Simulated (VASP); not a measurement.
A run of VASP 6.6.1 is set up as follows.

File INCAR:

```
SYSTEM = LiFeN
ALGO = Normal ; EDIFF = 1E-6
ENCUT = 750 ; GGA = PE
GGA_COMPAT = .FALSE. ; ISIF = 2
ISMEAR = 0 ; ISPIN = 2
ISYM = 0 ; LASPH = .TRUE.
LCHARG = .TRUE. ; LELF = .TRUE.
LMAXMIX = 4 ; LORBIT = 11
LREAL = .FALSE. ; LVHAR = .TRUE.
LWAVE = .FALSE. ; MAGMOM = 0 0.45 0
NBANDS = 19 ; NELM = 200
PREC = Accurate ; SIGMA = 0.1
```

KPOINTS

```
Automatic mesh
0
Gamma
  3 3 2
  0.25 0.25 0.25
```

Contents of POSCAR:

```
LiFeN
1.0
    3.1006003459      0.0000000000      0.0000000000
   -1.5503001730      2.6851986665      0.0000000000
    0.0000000000      0.0000000000      4.1453390000
Li Fe N
1 1 1
Direct
    0.3333333333      0.6666666667      0.0000000000
    0.6666666667      0.3333333333      0.5000000000
    0.3333333333      0.6666666667      0.5000000000
```

Potentials or basis: VASP PAW PBE potentials, release 64 (Li_sv, Fe, N).

Command:

```sh
$ cat potpaw_PBE.64/Li_sv/POTCAR potpaw_PBE.64/Fe/POTCAR potpaw_PBE.64/N/POTCAR > POTCAR
$ mpirun -np 1 vasp_std > vasp.out
```

(1) What does it give for the net moment?

(2) Estimate the band gap on the k mesh.

## Answers

(1) 0.00 μB per cell.

(2) 0.16 eV (least direct gap 0.63 eV).

Caveat: a shifted mesh leaves out Γ, where band edges can lie.

Cost: the PBE single point behind this (3 atoms in its input) took 3.5 min on one MPI rank of Intel Xeon 8481C. The host was shared with other jobs, which can slow a run.
